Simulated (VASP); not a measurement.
# Ti3S2 (R32) in VASP: notebook, part 2 of 2

VASP 6.6.1. Earlier steps stand in the parts before.

## 3. Single point, PBEsol

This run uses another cell than the first one, of 14.13 Å³/atom.

The input, INCAR:

```
SYSTEM = Ti3S2
ALGO = Normal
EDIFF = 1E-6
ENCUT = 520
GGA = PS
ISIF = 2
ISMEAR = -1
LASPH = .TRUE.
LCHARG = .FALSE.
LREAL = .FALSE.
LWAVE = .FALSE.
NBANDS = 32
NELM = 80
PREC = Accurate
SIGMA = 0.05
```

The input, KPOINTS:

```
k-points
0
G
  6 6 6
  0 0 0
```

The input, POSCAR:

```
Ti3S2
1.0
    2.5507420440      1.4726716057      3.1349774861
   -2.5507420440      1.4726716057      3.1349774861
    0.0000000000     -2.9453432114      3.1349774861
Ti S
3 2
Direct
    0.0000000000      0.3444170197      0.6555829803
    0.6555829803      0.0000000000      0.3444170197
    0.3444170197      0.6555829803      0.0000000000
    0.1634812143      0.1634812143      0.1634812143
    0.8365187857      0.8365187857      0.8365187857
```

Potentials or basis: VASP PAW PBE potentials, release 64 (Ti_sv, S).

Run with:

```
$ cat potpaw_PBE.64/Ti_sv/POTCAR potpaw_PBE.64/S/POTCAR > POTCAR
$ mpirun -np 1 vasp_std > vasp.out
```

OUTCAR:

```text
SYSTEM = Ti3S2
   EDIFF = 1E-6
   ENCUT = 520
   GGA = PS
   ISIF = 2
   ISMEAR = -1
   LASPH = .TRUE.
   LREAL = .FALSE.
   NELM = 80
   PREC = Accurate

 ion  position               nearest neighbor table
   1  0.000  0.344  0.656-   4 2.31   5 2.31   4 2.33   5 2.33   3 2.90   3 2.90   2 2.90   2 2.90

   2  0.656  0.000  0.344-   5 2.31   4 2.31   4 2.33   5 2.33   3 2.90   3 2.90   1 2.90   1 2.90

   3  0.344  0.656  0.000-   4 2.31   5 2.31   4 2.33   5 2.33   2 2.90   1 2.90   2 2.90   1 2.90

   4  0.163  0.163  0.163-   3 2.31   1 2.31   2 2.31   1 2.33   2 2.33   3 2.33
   5  0.837  0.837  0.837-   3 2.31   2 2.31   1 2.31   2 2.33   1 2.33   3 2.33

  LATTYP: Found a trigonal (rhomboedric) cell.
 ALAT       =     4.3015265281
 COS(alpha) =     0.2967368430

  Lattice vectors:

 A1 = (   2.5507420440,   1.4726716057,   3.1349774861)
 A2 = (  -2.5507420440,   1.4726716057,   3.1349774861)
 A3 = (   0.0000000000,  -2.9453432114,   3.1349774861)

Analysis of symmetry for initial positions (statically):
=====================================================================
 Subroutine PRICEL returns:
 Original cell was already a primitive cell.

 Routine SETGRP: Setting up the symmetry group for a
 trigonal (rhombohedral) supercell.

 Subroutine GETGRP returns: Found  6 space group operations
 (whereof  6 operations were pure point group operations)
 out of a pool of 12 trial point group operations.

The static configuration has the point symmetry D_3 .

Analysis of symmetry for dynamics (positions and initial velocities):
=====================================================================
 Subroutine PRICEL returns:
 Original cell was already a primitive cell.

 Routine SETGRP: Setting up the symmetry group for a
 trigonal (rhombohedral) supercell.

[... 121 lines left out ...]
   NELECT =      48.0000    total number of electrons
   NUPDOWN=      -1.0000    fix difference up-down
   EMIN   =  10.00;   EMAX   =-10.00  energy-range for DOS
   EFERMI =   0.00;   METHOD = LEGACY
   ISMEAR =    -1;   SIGMA  =   0.05  broadening in eV -4-tet -1-fermi 0-gaus
   EFERMI_NEDOS =   21; number of points for ismear=-14 and -15
   IALGO  =     38    algorithm
   IMIX   =      4    mixing-type and parameters
     AMIX     =   0.40;   BMIX     =  1.00
     AMIX_MAG =   1.60;   BMIX_MAG =  1.00
  volume/ion in A,a.u.               =      14.13        95.36
  Fermi-wavevector in a.u.,A,eV,Ry     =   1.439138  2.719577 28.179286  2.071119
  Thomas-Fermi vector in A             =   2.558027
   LORBIT       =      0    0 simple, 1 ext, 2 COOP (PROOUT), +10 PAW based schemes
   GGA     = PS    functional components
   LHFCALC =     F    Hartree Fock is set to
   AEXX    =    0.0000 exact exchange contribution
   IVDW    =     0    specifies the selected vdW correction
   LEPSILON=     F    determine dielectric tensor
   LRPA    =     F    only Hartree local field effects (RPA)
 non-spin polarized calculation
  energy-cutoff  :      520.00
  volume of cell :       70.66
 maximum number of plane-waves:      1920
   NGX = 15   NGY = 15   NGZ = 15

 number of electron      47.9999980 magnetization

 Free energy of the ion-electron system (eV)
  ---------------------------------------------------
  ext. energy  EPLUGINS =         0.00000000
  ---------------------------------------------------
  free energy    TOTEN  =       -38.55918435 eV

  energy without entropy =      -38.54547950  energy(sigma->0) =      -38.55233192

 E-fermi :  10.2438     XC(G=0): -12.1469

 val. band max:       10.2355869432   @ k =   0.1667   0.1667   0.1667
 cond. band min:      10.2768867101   @ k =   0.5000   0.3333   0.3333
 fundamental gap:      0.0412997670
 Fermi energy:        10.2438223845

 k-point     1 :       0.0000    0.0000    0.0000
  band No.  band energies     occupation
      1     -46.1731      2.00000
      2     -46.0660      2.00000
      3     -46.0660      2.00000
      4     -22.7009      2.00000
      5     -22.6767      2.00000
      6     -22.6767      2.00000
[... 829 lines left out ...]
     31      13.1371      0.00000
     32      13.5249      0.00000

 [... further k-points ...]
[... 5 lines left out ...]
  --------------------------------------------------------------------------------------
  -------------------------------------------------------------------------------------
  Total        8.8239387      8.8239387      8.9335335      0.0000000      0.0000000      0.0000000
  in kB      200.0851859    200.0851859    202.5702767      0.0000000      0.0000000      0.0000000
  external PRESSURE =     200.9135495 kB  Pullay stress =       0.0000000 kB

 VOLUME and BASIS-vectors are now :
 -----------------------------------------------------------------------------
  energy-cutoff  :      520.00
  volume of cell :       70.66
      direct lattice vectors                 reciprocal lattice vectors
     2.550742044  1.472671606  3.134977486     0.196021390  0.113173002  0.106327186
    -2.550742044  1.472671606  3.134977486    -0.196021390  0.113173002  0.106327186
     0.000000000 -2.945343211  3.134977486     0.000000000 -0.226346004  0.106327186

 POSITION                                       TOTAL-FORCE (eV/Angst)
 -----------------------------------------------------------------------------------
     -0.87852     -1.42370      3.13498        -0.007567      0.013106      0.000000
      1.67222     -0.04897      3.13498        -0.007567     -0.013106      0.000000
     -0.79370      1.47267      3.13498         0.015133      0.000000      0.000000
      0.00000      0.00000      1.53753         0.000000      0.000000     -0.003474
      0.00000      0.00000      7.86740         0.000000      0.000000      0.003474
 -----------------------------------------------------------------------------------
    total drift:                               -0.000000      0.000000      0.000000

  FREE ENERGIE OF THE ION-ELECTRON SYSTEM (eV)
  ---------------------------------------------------
  free  energy   TOTEN  =       -38.5591843455 eV

  energy  without entropy=      -38.5454794996  energy(sigma->0) =      -38.55233192
```

OSZICAR:

```text
N       E                     dE             d eps       ncg     rms          rms(c)
DAV:   1     0.622506556696E+03    0.62251E+03   -0.23741E+04  2048   0.181E+03
DAV:   2     0.409067492849E+02   -0.58160E+03   -0.56190E+03  2056   0.540E+02
DAV:   3    -0.350069433503E+02   -0.75914E+02   -0.73128E+02  3176   0.169E+02
DAV:   4    -0.425322779303E+02   -0.75253E+01   -0.74616E+01  3256   0.475E+01
DAV:   5    -0.428423523474E+02   -0.31007E+00   -0.30999E+00  2944   0.905E+00    0.250E+01
DAV:   6    -0.384887924573E+02    0.43536E+01   -0.24501E+01  2872   0.405E+01    0.940E+00
DAV:   7    -0.385527754994E+02   -0.63983E-01   -0.18336E+00  3216   0.842E+00    0.598E+00
DAV:   8    -0.385620319039E+02   -0.92564E-02   -0.24783E-01  2656   0.307E+00    0.109E+00
DAV:   9    -0.385574696540E+02    0.45622E-02   -0.55775E-02  3280   0.156E+00    0.585E-01
DAV:  10    -0.385591475425E+02   -0.16779E-02   -0.94004E-03  2688   0.819E-01    0.748E-02
DAV:  11    -0.385591781544E+02   -0.30612E-04   -0.50685E-04  3320   0.166E-01    0.505E-02
DAV:  12    -0.385591852386E+02   -0.70842E-05   -0.63834E-05  2448   0.644E-02    0.141E-02
DAV:  13    -0.385591843455E+02    0.89303E-06   -0.77663E-06  2896   0.169E-02
   1 F= -.38559184E+02 E0= -.38552332E+02  d E =-.137048E-01
```

stdout:

```text
POSCAR found type information on POSCAR TiS
 POSCAR found :  2 types and       5 ions
 scaLAPACK will be used
 -----------------------------------------------------------------------------
|                                                                             |
|                                                                             |
|     You enforced a specific xc type in the INCAR file but a different       |
|     I HOPE YOU KNOW WHAT YOU ARE DOING!                                     |
|                                                                             |
 -----------------------------------------------------------------------------

 LDA part: xc-table for (Slater+PW92), standard interpolation
 POSCAR, INCAR and KPOINTS ok, starting setup
 FFT: planning ... GRIDC
 FFT: planning ... GRID_SOFT
 FFT: planning ... GRID
 WAVECAR not read
 entering main loop
```

Wall time 22 s (1 thread of Intel Xeon 6975P-C (Granite Rapids), shared host); peak memory 0.2 GiB.

Results:

```yaml
Free_energy: -38.5592 eV
Pressure: 20.1 GPa
Largest_force: 0.015 eV/Å
Band_gap_on_the_k_mesh: zero (bands 24 and 25 overlap by 0.10 eV)
```

Forces in eV/Å, atoms in the order of the input:
```
Ti  -0.008  0.013  0.000
Ti  -0.008 -0.013  0.000
Ti   0.015  0.000  0.000
S    0.000  0.000 -0.003
S    0.000  0.000  0.003
```

Caveat: the cell stands under pressure; the PAW data sets were made with another functional, which shifts forces and pressure a little.

## 4. Single point, PBEsol

This run uses another cell than the first one, of 14.91 Å³/atom.

The input, INCAR:

```
PREC = Accurate
ENCUT = 520
EDIFF = 1E-6
ISMEAR = -1
SIGMA = 0.05
LREAL = False
LASPH = True
NELM = 60
ALGO = Normal
ISIF = 2
LWAVE = False
LCHARG = True
GGA = PS
LELF = True
LVHAR = True
NBANDS = 32
```

The input, KPOINTS:

```
Automatic mesh
0
Gamma
  6 6 6
```

The input, POSCAR:

```
Ti3S2
1.0
    2.6075375213      1.5054624899      3.1649192092
   -2.6075375213      1.5054624899      3.1649192092
    0.0000000000     -3.0109249797      3.1649192092
Ti S
3 2
Direct
    0.0000000000      0.3407101230      0.6592898770
    0.6592898770      0.0000000000      0.3407101230
    0.3407101230      0.6592898770      0.0000000000
    0.1654288230      0.1654288230      0.1654288230
    0.8345711770      0.8345711770      0.8345711770
```

Run with:

```
$ cat potpaw_PBE.64/Ti_sv/POTCAR potpaw_PBE.64/S/POTCAR > POTCAR
$ mpirun -np 1 vasp_std > vasp.out
```

Wall time 23 s (1 thread of Intel Xeon 6975P-C (Granite Rapids), shared host); peak memory 0.2 GiB.

Results (log left out):

| Property | Result |
| --- | --- |
| Free energy | -38.9226 eV |
| Pressure | 10.1 GPa |
| Largest force | 0.015 eV/Å |
| Band gap on the k mesh | zero (bands 24 and 25 overlap by 0.12 eV) |

Forces in eV/Å, atoms in the order of the input:
```
Ti  -0.007  0.013  0.000
Ti  -0.007 -0.013  0.000
Ti   0.015  0.000  0.000
S    0.000  0.000 -0.013
S    0.000  0.000  0.013
```

Stress tensor (GPa, compression positive):
```
10.10  0.00  0.00
 0.00 10.10  0.00
 0.00  0.00 10.24
```

Levels at points of the mesh, in eV from the Fermi level:
| k point | band 22 | band 23 | band 24 | band 25 | band 26 | band 27 |
| --- | --- | --- | --- | --- | --- | --- |
| (0.00, 0.00, 0.00) | -1.66 | -0.02 | -0.02 | 0.65 | 0.65 | 2.04 |
| (0.50, 0.00, 0.00) | -1.02 | -0.81 | -0.48 | -0.09 | 0.86 | 1.48 |
| (0.50, 0.50, 0.00) | -1.17 | -0.76 | -0.25 | 0.02 | 0.80 | 1.51 |
| (0.50, 0.50, 0.50) | -0.23 | -0.23 | -0.16 | 0.37 | 0.37 | 0.98 |

Caveat: the cell stands under pressure; the PAW data sets were made with another functional, which shifts forces and pressure a little.

## 5. Single point, PBEsol

This run uses another cell than the first one, of 15.38 Å³/atom.

The input, INCAR:

```
SYSTEM = Ti3S2
PREC     = Accurate       ! precision mode
ENCUT    = 520            ! plane-wave cutoff, eV
EDIFF    = 1E-6           ! SCF threshold, eV
ISMEAR   = -1             ! smearing method
SIGMA    = 0.05           ! smearing width, eV
LREAL    = .FALSE.        ! projectors in reciprocal space
LASPH    = .TRUE.         ! aspherical terms in the spheres
NELM     = 100            ! most SCF steps
ALGO     = Normal         ! electronic algorithm
ISIF     = 2              ! what is computed and relaxed
LWAVE    = .FALSE.        ! write WAVECAR
LCHARG   = .TRUE.         ! write CHGCAR
GGA      = PS             ! functional
LELF     = .TRUE.         ! ELF
LVHAR    = .TRUE.       
NBANDS   = 32             ! bands
```

The input, KPOINTS:

```
Automatic mesh
0
G
  6 6 6
  0 0 0
```

The input, POSCAR:

```
Ti3S2
1.0
    2.6422248862      1.5254892493      3.1807386580
   -2.6422248862      1.5254892493      3.1807386580
    0.0000000000     -3.0509784987      3.1807386580
Ti S
3 2
Direct
    0.0000000000      0.3387521955      0.6612478045
    0.6612478045      0.0000000000      0.3387521955
    0.3387521955      0.6612478045      0.0000000000
    0.1664187344      0.1664187344      0.1664187344
    0.8335812656      0.8335812656      0.8335812656
```

Run with:

```
$ cat potpaw_PBE.64/Ti_sv/POTCAR potpaw_PBE.64/S/POTCAR > POTCAR
$ mpirun -np 1 vasp_std > vasp.out
```

It took 34 s on 1 thread of Intel Xeon 6975P-C (Granite Rapids), shared host; peak memory 0.22 GiB.

It converged, with:

```yaml
Free_energy: -39.0362 eV
Pressure: 5.2 GPa
Largest_force: 0.008 eV/Å
Band_gap_on_the_k_mesh: zero (bands 24 and 25 overlap by 0.17 eV)
```

Forces in eV/Å, atoms in the order of the input:
```
Ti  -0.004  0.007  0.000
Ti  -0.004 -0.007  0.000
Ti   0.008  0.000  0.000
S    0.000  0.000 -0.007
S    0.000  0.000  0.007
```

Stress tensor (GPa, compression positive):
```
5.14 0.00 0.00
0.00 5.14 0.00
0.00 0.00 5.34
```

Levels at points of the mesh, in eV from the Fermi level:
```tsv
k point	band 21	band 22	band 23	band 24	band 25	band 26	band 27	band 28
(0.00, 0.00, 0.00)	-2.26	-1.58	-0.02	-0.02	0.63	0.63	1.96	1.96
(0.50, 0.00, 0.00)	-1.00	-0.97	-0.77	-0.47	-0.12	0.86	1.43	1.48
(0.50, 0.50, 0.00)	-1.61	-1.13	-0.74	-0.23	0.06	0.75	1.47	1.69
(0.50, 0.50, 0.50)	-0.89	-0.21	-0.21	-0.10	0.34	0.34	0.92	0.92
```

Caveat: the cell stands under pressure; the PAW data sets were made with another functional, which shifts forces and pressure a little.

## 6. The runs side by side

```csv
cell,gap on the mesh (eV),pressure (GPa),largest force (eV/Å)
"a = 4.246 Å, angles 72.3°, 5 atoms, atomic positions A",none,30.1,0.02
"a = 4.302 Å, angles 72.7°, 5 atoms, atomic positions B",none,20.1,0.02
"a = 4.368 Å, angles 73.3°, 5 atoms, atomic positions C",none,10.1,0.01
"a = 4.407 Å, angles 73.7°, 5 atoms, atomic positions D",none,5.2,0.01
```

Alike in all rows: task single point; level PBEsol; potentials or basis VASP PAW PBE potentials, release 64 (Ti_sv, S); no spin polarisation; k mesh 6 × 6 × 6; cutoff (eV) 520; smearing fermi-dirac 0.05 eV.

Caveats: the cell stands under pressure; the PAW data sets were made with another functional, which shifts forces and pressure a little.

Absolute energies hang on the potentials; compare differences alone.

The gap in the log of VASP goes by the Fermi energy; the results here count the filled bands.